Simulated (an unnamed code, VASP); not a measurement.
**Two plane-wave programs on Fe3Co**

```
Fe Co
1.0
     4.02358    0.00000    0.00000
     0.00000    4.02358    0.00000
     0.00000    0.00000    2.82771
Fe Co
3 1
Cartesian
  2.0118 2.0118 0.0000
  2.0118 0.0000 1.4139
  0.0000 2.0118 1.4139
  0.0000 0.0000 0.0000
```

Alike in both runs: task single point; functional r2SCAN; k mesh 6 × 6 × 6; occupations gaussian, width 0.1 eV; collinear spin.

|  | VASP | unnamed code |
| --- | --- | --- |
| version | VASP 6.6.1 | unnamed code |
| potentials or method | VASP PAW PBE potentials, release 64 (Fe, Co) | scalar-relativistic, plane waves, PAW |
| plane-wave cutoff (eV) | 520 | 500 |
| valence electrons in the cell | 33 | 65 |

|  | VASP | unnamed code | unnamed code less VASP |
| --- | --- | --- | --- |
| gap on the k mesh at the Fermi level (eV) | none | none | - |
| pressure (GPa) | 0.8 | 1.1 | +0.32 |
| traceless stress, the component that is largest in VASP (GPa) | 0.40 | 0.38 | -0.019 |
| net moment per atom (μB) | 2.46 | 2.47 | +0.006 |
| size of the moment on the site where the two differ most (μB) | 1.82 | 1.94 | +0.110 |

VASP's potentials were made for PBE, not for r2SCAN. Site moments also hang on the region over which each program counts them. A gap of «none» marks a metal or a gap that the smearing closes. VASP's potentials hold 33 valence electrons a cell and the unnamed code's 65, so a difference there can come from the potentials and not from the codes. The unnamed code's warnings: stability check not made.

The k mesh is coarse, so the values compare programs but aren't converged.

Cost of the runs:

- unnamed code: 25 s of wall time on 1 thread of an Intel Xeon 6975P-C (Granite Rapids), started by `dft run input.yaml --threads 1 --pin off --max-ram 2560MiB --backend cpu --events-out ev --progress --plain --runs-dir out`.

Each time is that of a single run on a shared host, so it is rough. A time includes anything else that the run computed. The unnamed code was a development build.
